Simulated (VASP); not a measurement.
# Hf (Im-3m) in VASP: notebook, part 2 of 3

VASP 6.6.1.

### Step 3. Relaxation of cell and atoms, LDA, target pressure 100 GPa, at which the enthalpy is minimised

INCAR

```
PREC     = Accurate       # precision mode
ENCUT    = 500            # plane-wave cutoff, eV
EDIFF    = 1E-7           # SCF threshold, eV
ISMEAR   = 0              # smearing method
SIGMA    = 0.1            # smearing width, eV
LREAL    = False          # projectors in reciprocal space
LASPH    = True           # aspherical terms in the spheres
NELM     = 120            # most SCF steps
ALGO     = Normal         # electronic algorithm
ISIF     = 3              # what is computed and relaxed
LWAVE    = False          # write WAVECAR
LCHARG   = False          # write CHGCAR
IBRION   = 2              # ionic algorithm
NSW      = 70             # ionic steps
EDIFFG   = -0.004         # ionic threshold
PSTRESS  = 1000.0       
GGA_COMPAT= False        
NELMIN   = 4
```

KPOINTS

```
regular mesh
0
Gamma
  18 18 18
```

POSCAR

```
Hf
1.0
   -1.5278103561      1.5278103561      1.5278103561
    1.5278103561     -1.5278103561      1.5278103561
    1.5278103561      1.5278103561     -1.5278103561
Hf
1
Direct
    0.0000000000      0.0000000000      0.0000000000
```

Potentials or basis: VASP PAW LDA potentials, release 64 (Hf_pv).

Command:

```sh
> cat potpaw_LDA.64/Hf_pv/POTCAR > POTCAR
> mpirun -np 1 vasp_std > vasp.out
```

OUTCAR:

```text
PREC = Accurate
   ENCUT = 500
   EDIFF = 1E-7
   ISMEAR = 0
   LREAL = False
   LASPH = True
   NELM = 120
   ISIF = 3
   IBRION = 2
   NSW = 70
   EDIFFG = -0.004
   PSTRESS = 1000.0
   NELMIN = 4

 ion  position               nearest neighbor table
   1  0.000  0.000  0.000-

  LATTYP: Found a body centered cubic cell.
 ALAT       =     3.0556207122

  Lattice vectors:

 A1 = (  -1.5278103561,   1.5278103561,   1.5278103561)
 A2 = (   1.5278103561,  -1.5278103561,   1.5278103561)
 A3 = (   1.5278103561,   1.5278103561,  -1.5278103561)

Analysis of symmetry for initial positions (statically):
=====================================================================
 Subroutine PRICEL returns:
 Original cell was already a primitive cell.

 Routine SETGRP: Setting up the symmetry group for a
 body centered cubic supercell.

 Subroutine GETGRP returns: Found 48 space group operations
 (whereof 48 operations were pure point group operations)
 out of a pool of 48 trial point group operations.

The static configuration has the point symmetry O_h .

Analysis of symmetry for dynamics (positions and initial velocities):
=====================================================================
 Subroutine PRICEL returns:
 Original cell was already a primitive cell.

 Routine SETGRP: Setting up the symmetry group for a
 body centered cubic supercell.

 Subroutine GETGRP returns: Found 48 space group operations
 (whereof 48 operations were pure point group operations)
 out of a pool of 48 trial point group operations.

The dynamic configuration has the point symmetry O_h .

 Subroutine INISYM returns: Found 48 space group operations
 (whereof 48 operations are pure point group operations),
 and found     1 'primitive' translations

----------------------------------------------------------------------------------------

                                     Primitive cell
[... 114 lines left out ...]
   GGA     = CA    functional components
   LHFCALC =     F    Hartree Fock is set to
   AEXX    =    0.0000 exact exchange contribution
   IVDW    =     0    specifies the selected vdW correction
   LEPSILON=     F    determine dielectric tensor
   LRPA    =     F    only Hartree local field effects (RPA)
 conjugate gradient relaxation of ions
 non-spin polarized calculation
 Gauss-broadening in eV      SIGMA  =   0.10
  energy-cutoff  :      500.00
  volume of cell :       14.26
 maximum number of plane-waves:       376
   NGX =  9   NGY =  9   NGZ =  9

--------------------------------------- Ionic step        1  -------------------------------------------

 number of electron      10.0000000 magnetization

 number of electron       9.9999998 magnetization

 Free energy of the ion-electron system (eV)
  ---------------------------------------------------
  ext. energy  EPLUGINS =         0.00000000
  ---------------------------------------------------
  free energy    TOTEN  =        -9.45701121 eV

  energy without entropy =       -9.45426587  energy(sigma->0) =       -9.45563854

------------------------ aborting loop because EDIFF is reached ----------------------------------------

  FORCE on cell =-STRESS in cart. coord.  units (eV):
  Direction    XX          YY          ZZ          XY          YZ          ZX
  --------------------------------------------------------------------------------------
  -------------------------------------------------------------------------------------
  Total        6.7043579      6.7043579      6.7043579     -0.0000000      0.0000000      0.0000000
  in kB      753.0077305    753.0077305    753.0077305     -0.0000000      0.0000000      0.0000000
  external PRESSURE =    -246.9922695 kB  Pullay stress =    1000.0000000 kB
[... 24 lines left out ...]
--------------------------------------- Ionic step        2  -------------------------------------------

 number of electron      10.0000002 magnetization

 E-fermi :  11.5899     XC(G=0): -15.5693

 val. band max:       11.5622153467   @ k =  -0.1667   0.1667   0.0556
 cond. band min:      11.6087456144   @ k =  -0.2222   0.2222   0.1111
 fundamental gap:      0.0465302677
 Fermi energy:        11.5899227200

 k-point     1 :       0.0000    0.0000    0.0000
  band No.  band energies     occupation
      1     -14.9429      2.00000
      2     -14.9429      2.00000
      3     -14.9429      2.00000
      4       4.2664      2.00000
      5      12.8978      0.00000
      6      12.8978      0.00000
      7      12.8978      0.00000
      8      18.6347      0.00000
      9      18.6347      0.00000
[... 386 lines left out ...]
--------------------------------------- Ionic step        5  -------------------------------------------

 number of electron      10.0000003 magnetization

 Free energy of the ion-electron system (eV)
  ---------------------------------------------------
  ext. energy  EPLUGINS =         0.00000000
  ---------------------------------------------------
  free energy    TOTEN  =        -8.95237828 eV

  energy without entropy =       -8.94897516  energy(sigma->0) =       -8.95067672

 E-fermi :   8.7212     XC(G=0): -14.0418

 val. band max:        8.6934320208   @ k =  -0.4444   0.4444   0.1667
 cond. band min:       8.7294344014   @ k =   0.2222   0.1111   0.1111
 fundamental gap:      0.0360023806
 Fermi energy:         8.7211677885

 k-point     1 :       0.0000    0.0000    0.0000
  band No.  band energies     occupation
      1     -18.9755      2.00000
      2     -18.9755      2.00000
      3     -18.9755      2.00000
      4       0.7199      2.00000
      5      10.2612      0.00000
      6      10.2612      0.00000
      7      10.2612      0.00000
      8      14.8357      0.00000
      9      14.8357      0.00000
[... 308 lines left out ...]
  energy  without entropy=       -8.9489751643  energy(sigma->0) =       -8.95067672

  enthalpy is  TOTEN    =        -0.6269499173 eV   P V=        8.3254283668

 reached required accuracy - stopping structural energy minimisation
```

OSZICAR:

```text
N       E                     dE             d eps       ncg     rms          rms(c)
DAV:   1     0.768327877078E+01    0.76833E+01   -0.61016E+03  3646   0.106E+03
[... 38 lines left out ...]
   4 F= -.62685082E+00 E0= -.62510072E+00  d E =-.732780E-01
       N       E                     dE             d eps       ncg     rms          rms(c)
DAV:   1    -0.895262947454E+01    0.20005E-01   -0.68667E-03  3549   0.804E-01    0.229E-01
DAV:   2    -0.895243869233E+01    0.19078E-03   -0.24481E-04  3601   0.163E-01    0.926E-02
DAV:   3    -0.895237837931E+01    0.60313E-04   -0.16716E-04  3732   0.120E-01    0.366E-02
DAV:   4    -0.895237838028E+01   -0.97043E-09   -0.24983E-06  4118   0.133E-02    0.489E-03
DAV:   5    -0.895237828413E+01    0.96148E-07   -0.37020E-07  3806   0.531E-03
   5 F= -.62694992E+00 E0= -.62524836E+00  d E =-.733771E-01
```

Wall time 56 s (1 thread of Intel Xeon (Emerald Rapids), shared host); peak memory 0.15 GiB.

What came out:

| Item | Value |
| --- | --- |
| Free energy | -8.9524 eV |
| Relaxed volume | 13.34 Å³/atom |
| Relaxed cell | a = 2.588 Å, b = 2.588 Å, c = 2.588 Å, α = 109.47°, β = 109.47°, γ = 109.47° |
| Space group after relaxing (to 0.1 Å) | Im-3m (No. 229) |
| Energy change on relaxing (the run minimises the enthalpy) | +504.6 meV/atom |
| Ionic steps | 5 |
| Pressure after relaxing | 100.0 GPa |
| Band gap on the k mesh | zero (bands 5 and 6 overlap by 2.68 eV) |

The path:
```
step  energy change (eV)  largest force (eV/Å)  pressure (GPa)  volume (Å³)
   1              0.0000                0.0000           75.30        14.26
   2              3.9297                0.0000          280.05        10.19
   3              0.4247                0.0000           96.17        13.47
   4              0.4844                0.0000           99.03        13.37
   5              0.5046                0.0000           99.99        13.34
```

Final structure:
```
Hf
1.0
    -1.49401    1.49401    1.49401
     1.49401   -1.49401    1.49401
     1.49401    1.49401   -1.49401
Hf
1
Direct
  0.00000 0.00000 0.00000
```

Caveat: the cell is relaxed towards a set pressure, so the run minimises the enthalpy, not the energy; spin-orbit coupling is left out, which moves the levels of the heavy elements.

### Step 4. Single point, LDA

This run uses another cell than the first one, of 16.79 Å³/atom.

INCAR

```
SYSTEM = Hf
  PREC = Accurate
  ENCUT = 500
  EDIFF = 1E-6
  ISMEAR = 0
  SIGMA = 0.1
  LREAL = .FALSE.
  LASPH = .TRUE.
  NELM = 120
  ALGO = Normal
  ISIF = 2
  LWAVE = .FALSE.
  LCHARG = .FALSE.
  NBANDS = 11
  GGA_COMPAT = .FALSE.
```

KPOINTS

```
regular mesh
0
G
  18 18 18
  0 0 0
```

POSCAR

```
Hf
1.0
   -1.6130958421      1.6130958421      1.6130958421
    1.6130958421     -1.6130958421      1.6130958421
    1.6130958421      1.6130958421     -1.6130958421
Hf
1
Direct
    0.0000000000      0.0000000000      0.0000000000
```

Command:

```sh
> cat potpaw_LDA.64/Hf_pv/POTCAR > POTCAR
> mpirun -np 1 vasp_std > vasp.out
```

It took 14 s on 1 thread of Intel Xeon 8481C, shared host; peak memory 0.14 GiB.

It converged, with:

```yaml
Free_energy: -10.2540 eV
Pressure: 30.4 GPa
Band_gap_on_the_k_mesh: zero (bands 5 and 6 overlap by 2.62 eV)
```

Levels at points of the mesh, in eV from the Fermi level:
```csv
k point,band 2,band 3,band 4,band 5,band 6,band 7,band 8,band 9
"(0.00, 0.00, 0.00)",-28.59,-28.59,-7.77,1.57,1.57,1.57,5.29,5.29
"(0.50, 0.00, 0.00)",-29.22,-28.61,-4.41,-1.24,2.82,5.35,6.65,10.42
"(0.50, 0.50, 0.50)",-29.97,-29.97,-4.10,-4.10,9.10,9.10,9.10,10.09
```

Caveat: the cell stands under pressure; spin-orbit coupling is left out, which moves the levels of the heavy elements.

### Step 5. Relaxation of cell and atoms, LDA, target pressure 1e-06 GPa, at which the enthalpy is minimised

This run uses another cell than the first one, of 18.59 Å³/atom.

INCAR

```
SYSTEM = Hf
PREC = Accurate
ENCUT = 500
EDIFF = 1E-7
ISMEAR = 0
SIGMA = 0.1
LREAL = .False.
LASPH = .True.
NELM = 120
ALGO = Normal
ISIF = 3
LWAVE = .False.
LCHARG = .False.
GGA = CA
IBRION = 2
NSW = 70
EDIFFG = -0.004
PSTRESS = 9.999999999999999e-06
GGA_COMPAT = .False.
NELMIN = 4
```

KPOINTS

```
Automatic mesh
0
Gamma
  18 18 18
  0 0 0
```

POSCAR

```
Hf
1.0
   -1.6687893325      1.6687893325      1.6687893325
    1.6687893325     -1.6687893325      1.6687893325
    1.6687893325      1.6687893325     -1.6687893325
Hf
1
Direct
    0.0000000000      0.0000000000      0.0000000000
```

Command:

```sh
> cat potpaw_LDA.64/Hf_pv/POTCAR > POTCAR
> mpirun -np 1 vasp_std > vasp.out
```

Wall time 3 min (1 thread of Intel Xeon 8481C, shared host); peak memory 0.17 GiB.

The run converged. Its results:

- Free energy: -10.5516 eV
- Relaxed volume: 20.44 Å³/atom
- Relaxed cell: a = 2.983 Å, b = 2.983 Å, c = 2.983 Å, α = 109.47°, β = 109.47°, γ = 109.47°
- Space group after relaxing (to 0.1 Å): Im-3m (No. 229)
- Energy change on relaxing (the run minimises the enthalpy): -66.4 meV/atom
- Ionic steps: 17
- Pressure after relaxing: 0.0 GPa
- Band gap on the k mesh: zero (bands 5 and 6 overlap by 2.25 eV)

The path:
```
step  energy change (eV)  largest force (eV/Å)  pressure (GPa)  volume (Å³)
   1              0.0000                0.0000           12.16        18.59
   2              0.0072                0.0000           -9.92        22.65
   3             -0.0663                0.0000           -0.17        20.47
   4             -0.0664                0.0000            0.04        20.43
   5             -0.0664                0.0000            0.04        20.43
   6             -0.0664                0.0000            0.04        20.43
   7             -0.0664                0.0000            0.04        20.43
   8             -0.0664                0.0000            0.04        20.43
   9             -0.0664                0.0000            0.04        20.43
  10             -0.0664                0.0000            0.04        20.43
  11             -0.0664                0.0000            0.04        20.43
  12             -0.0664                0.0000            0.04        20.43
  13             -0.0664                0.0000            0.04        20.43
  14             -0.0664                0.0000            0.04        20.43
  15             -0.0664                0.0000            0.04        20.43
  16             -0.0664                0.0000            0.03        20.44
  17             -0.0664                0.0000            0.03        20.44
```

Final structure:
```cif
data_structure
_symmetry_space_group_name_H-M 'P 1'
_symmetry_Int_Tables_number 1
_cell_length_a 2.9832
_cell_length_b 2.9832
_cell_length_c 2.9832
_cell_angle_alpha 109.471
_cell_angle_beta 109.471
_cell_angle_gamma 109.471
_cell_volume 20.44
loop_
_atom_site_label
_atom_site_type_symbol
_atom_site_fract_x
_atom_site_fract_y
_atom_site_fract_z
_atom_site_occupancy
Hf1 Hf 0.00000 0.00000 0.00000 1
```

Levels at points of the mesh, in eV from the Fermi level:
```
           k point  band 2  band 3  band 4  band 5  band 6  band 7  band 8  band 9
(0.00, 0.00, 0.00)  -29.30  -29.30   -7.23    1.53    1.53    1.53    4.59    4.59
(0.50, 0.00, 0.00)  -29.66  -29.31   -3.64   -0.70    1.63    4.46    5.55    8.39
(0.50, 0.50, 0.50)  -30.08  -30.08   -2.97   -2.97    7.43    7.43    7.43    8.10
```

Caveat: the cell is relaxed towards a set pressure, so the run minimises the enthalpy, not the energy; spin-orbit coupling is left out, which moves the levels of the heavy elements.

(Part 2 of 3 ends here.)

The gap in the log of VASP goes by the Fermi energy; the results here count the filled bands.